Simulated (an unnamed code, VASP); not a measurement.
Two plane-wave programs on B

Contents of INCAR:

```
PREC     = Accurate       # precision mode
ENCUT    = 600            # plane-wave cutoff, eV
EDIFF    = 1E-6           # SCF threshold, eV
ISMEAR   = 0              # smearing method
SIGMA    = 0.1            # smearing width, eV
LREAL    = False          # projectors in reciprocal space
LASPH    = True           # aspherical terms in the spheres
NELM     = 80             # most SCF steps
ALGO     = Normal         # electronic algorithm
ISIF     = 3              # what is computed and relaxed
LWAVE    = False          # write WAVECAR
LCHARG   = False          # write CHGCAR
GGA      = PE             # functional
IBRION   = 2              # ionic algorithm
NSW      = 100            # ionic steps
EDIFFG   = -0.01          # ionic threshold
```

KPOINTS

```
Automatic mesh
0
Gamma
  38 38 38
```

The input POSCAR:

```
B
1.0
    0.0000000000      1.4880282532      3.4637354218
    0.8533814641      0.0000000000      3.4637354218
    0.8533814641      1.4880282532      0.0000000000
B
1
Direct
    0.5000000000      0.5000000000      0.5000000000
```

Input for the unnamed code:

```yaml
crystal:
  lattice:
    - [0.0, 1.4880282532, 3.4637354218]
    - [0.8533814641, 0.0, 3.4637354218]
    - [0.8533814641, 1.4880282532, 0.0]
  atoms:
    - { symbol: B, position: [0.5, 0.5, 0.5] }
basis:
  ecutwfc: 420
kpoints:
  mp_grid: { grid: [38, 38, 38] }
hamiltonian:
  xc: pbe
scf:
  occupations: { method: gaussian, width: 0.1 }
output:
  forces: true
  stress: true
  eigenvalues: true
relax:
  adjacent_minimum: "off"
  f_tol: 0.01
  max_steps: 80
  cell: { stress_tol: 0.05 }
```

Alike in both runs: task relaxation of cell and atoms; functional PBE; k mesh 38 × 38 × 38; occupations gaussian, width 0.1 eV; no spin polarisation.

|  | VASP | unnamed code |
| --- | --- | --- |
| version | VASP 6.6.1 | unnamed code |
| potentials or method | VASP PAW PBE potentials, release 64 (B) | scalar-relativistic, plane waves, PAW |
| plane-wave cutoff (eV) | 600 | 420 |
| valence electrons in the cell | 3 | 3 |

The unnamed code gave:

* gap on the k mesh at the Fermi level, each at its own relaxed structure (eV): none
* relaxed volume (Å³/atom): 10.08
* relaxed length of the cell vector where the two differ most in proportion (Å): 4.065

Estimate VASP's values.

gap on the k mesh at the Fermi level, each at its own relaxed structure (eV): none; relaxed volume (Å³/atom): 10.02; relaxed length of the cell vector where the two differ most in proportion (Å): 4.041.

A gap of «none» marks a metal or a gap that the smearing closes.

How long it took:

- unnamed code: 15 min of wall time on 1 thread of an Arm Neoverse N1, started by `dft run input.yaml --threads 1 --pin off --max-ram 2560MiB --backend cpu --events-out ev --progress --plain --runs-dir out`.

Each time is that of a single run on a shared host, so it is rough. The unnamed code's time covers its whole relaxation, of 12 steps. The unnamed code was a development build.
